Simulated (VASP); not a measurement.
A run of VASP 6.6.1 is set up as follows.

Contents of INCAR:

```
SYSTEM = InGa2N3
  ALGO = Normal
  EDIFF = 1E-6
  ENCUT = 520
  GGA = PE
  ISIF = 2
  ISMEAR = 0
  KPAR = 2
  LASPH = .TRUE.
  LCHARG = .FALSE.
  LREAL = Auto
  LWAVE = .FALSE.
  NBANDS = 246
  NELM = 80
  PREC = Accurate
  SIGMA = 0.01
```

The input KPOINTS:

```
Automatic mesh
0
Gamma
  2 2 2
  0.5 0.5 0.5
```

POSCAR

```
InGa2N3
1.0
    0.0000000000      5.7803992567      5.3980599936
    0.0000000000     -5.7803992567      5.3980599936
   10.0209661831      0.0000000000      0.0000000000
In Ga N
8 16 24
Direct
    0.5822105491      0.4075848898      0.5000000000
    0.0822105491      0.9075848898      0.5000000000
    0.3322105491      0.6575848898      0.0000000000
    0.8322105491      0.1575848898      0.0000000000
    0.1575848898      0.3322105491      0.5000000000
    0.6575848898      0.8322105491      0.5000000000
    0.9075848898      0.5822105491      0.0000000000
    0.4075848898      0.0822105491      0.0000000000
    0.5779905680      0.4145982053      0.1704147554
    0.0779905680      0.9145982053      0.1704147554
    0.3279905680      0.6645982053      0.6704147554
    0.8279905680      0.1645982053      0.6704147554
    0.5779905680      0.4145982053      0.8295852446
    0.0779905680      0.9145982053      0.8295852446
    0.3279905680      0.6645982053      0.3295852446
    0.8279905680      0.1645982053      0.3295852446
    0.1645982053      0.3279905680      0.8295852446
    0.6645982053      0.8279905680      0.8295852446
    0.9145982053      0.5779905680      0.3295852446
    0.4145982053      0.0779905680      0.3295852446
    0.1645982053      0.3279905680      0.1704147554
    0.6645982053      0.8279905680      0.1704147554
    0.9145982053      0.5779905680      0.6704147554
    0.4145982053      0.0779905680      0.6704147554
    0.2563387073      0.1026854505      0.1800567776
    0.7563387073      0.6026854505      0.1800567776
    0.0063387073      0.3526854505      0.6800567776
    0.5063387073      0.8526854505      0.6800567776
    0.2563387073      0.1026854505      0.8199432224
    0.7563387073      0.6026854505      0.8199432224
    0.0063387073      0.3526854505      0.3199432224
    0.5063387073      0.8526854505      0.3199432224
    0.3526854505      0.5063387073      0.8199432224
    0.8526854505      0.0063387073      0.8199432224
    0.1026854505      0.7563387073      0.3199432224
    0.6026854505      0.2563387073      0.3199432224
    0.3526854505      0.5063387073      0.1800567776
    0.8526854505      0.0063387073      0.1800567776
    0.1026854505      0.7563387073      0.6800567776
    0.6026854505      0.2563387073      0.6800567776
    0.2936045982      0.1013751007      0.5000000000
    0.7936045982      0.6013751007      0.5000000000
    0.0436045982      0.3513751007      0.0000000000
    0.5436045982      0.8513751007      0.0000000000
    0.3513751007      0.5436045982      0.5000000000
    0.8513751007      0.0436045982      0.5000000000
    0.1013751007      0.7936045982      0.0000000000
    0.6013751007      0.2936045982      0.0000000000
```

Potentials or basis: VASP PAW PBE potentials, release 64 (In_d, Ga_d, N).

The run is started by

```console
$ cat potpaw_PBE.64/In_d/POTCAR potpaw_PBE.64/Ga_d/POTCAR potpaw_PBE.64/N/POTCAR > POTCAR
$ mpirun -np 2 vasp_std > vasp.out
```

(1) Predict the pressure.

(2) Estimate the band gap on the k mesh.

## Answers

(1) 0.1 GPa.

(2) 2.45 eV.

Caveat: spin-orbit coupling is left out, which moves the levels of the heavy elements; a shifted mesh leaves out Γ, where band edges can lie.

The PBE single point behind this (48 atoms in its input) took 8.8 min of wall time on 2 MPI ranks of AMD EPYC 7R43 (Zen 3). The host was shared with other jobs, which can slow a run.
